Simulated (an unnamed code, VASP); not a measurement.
One calculation of Cd, two programs

Contents of POSCAR:

```
Cd
1.0
   -1.6265724424      1.6265724424      1.6265724424
    1.6265724424     -1.6265724424      1.6265724424
    1.6265724424      1.6265724424     -1.6265724424
Cd
1
Direct
    0.0000000000      0.0000000000      0.0000000000
```

INCAR.step1

```
  PREC = Accurate
  ENCUT = 700
  ISMEAR = 0
  SIGMA = 0.1
  LREAL = False
  LASPH = True
  NELM = 120
  GGA = PE
  ALGO = Normal
  EDIFF = 1E-5
  LWAVE = True
  LCHARG = False
  GGA_COMPAT = False
  IBRION = 2
  ISIF = 3
  EDIFFG = -0.005
  NELMIN = 4
  NSW = 100
```

The input INCAR.step2:

```
  PREC = Accurate
  ENCUT = 700
  EDIFF = 1E-7
  ISMEAR = 0
  SIGMA = 0.1
  LREAL = False
  LASPH = True
  NELM = 120
  ALGO = Normal
  ISIF = 3
  LWAVE = False
  LCHARG = False
  METAGGA = R2SCAN
  LMIXTAU = True
  IBRION = 2
  NSW = 80
  EDIFFG = -0.05
  ISTART = 1
  GGA_COMPAT = False
  NELMIN = 4
```

KPOINTS

```
regular mesh
0
Gamma
  8 8 8
```

Input for the unnamed code:

```yaml
crystal:
  lattice:
    - [-1.6265724424, 1.6265724424, 1.6265724424]
    - [1.6265724424, -1.6265724424, 1.6265724424]
    - [1.6265724424, 1.6265724424, -1.6265724424]
  atoms:
    - { symbol: Cd, position: [0.0, 0.0, 0.0] }
basis:
  ecutwfc: 500
kpoints:
  mp_grid: { grid: [8, 8, 8] }
hamiltonian:
  xc: r2scan
scf:
  occupations: { method: gaussian, width: 0.1 }
output:
  forces: true
  stress: true
  eigenvalues: true
relax:
  adjacent_minimum: "off"
  f_tol: 0.05
  max_steps: 60
  cell: { stress_tol: 0.5 }
```

Alike in both runs: task relaxation of cell and atoms; functional r2SCAN; k mesh 8 × 8 × 8; occupations gaussian, width 0.1 eV; no spin polarisation.

```csv
,VASP,unnamed code
version,VASP 6.6.1,unnamed code
potentials or method,"VASP PAW PBE potentials, release 64 (Cd_sv_GW), cutoff 700 eV","scalar-relativistic, plane waves, PAW"
valence electrons in the cell,20,20
```

The unnamed code gave:

| Item | Value |
| --- | --- |
| gap on the k mesh at the Fermi level, each at its own relaxed structure (eV) | none |
| relaxed volume (Å³/atom) | 21.83 |
| relaxed length of the cell vector where the two differ most in proportion (Å) | 3.049 |

Problem. What did VASP give for the same quantities?

Solution. gap on the k mesh at the Fermi level, each at its own relaxed structure (eV): none; relaxed volume (Å³/atom): 21.42; relaxed length of the cell vector where the two differ most in proportion (Å): 3.030.

VASP's potentials were made for PBE, not for r2SCAN. A gap of «none» marks a metal or a gap that the smearing closes.

Noted on VASP's run: the volume moved by over 15 %.

Cost of the runs:

- unnamed code: 6.2 s of wall time on 1 thread of an Arm Neoverse V2, started by `dft run input.yaml --threads 1 --pin off --max-ram 2560MiB --backend cpu --events-out ev --progress --plain --runs-dir out`.

Each time is that of a single run on a shared host, so it is rough. The unnamed code's time covers its whole relaxation, of 5 steps. The unnamed code was a development build.
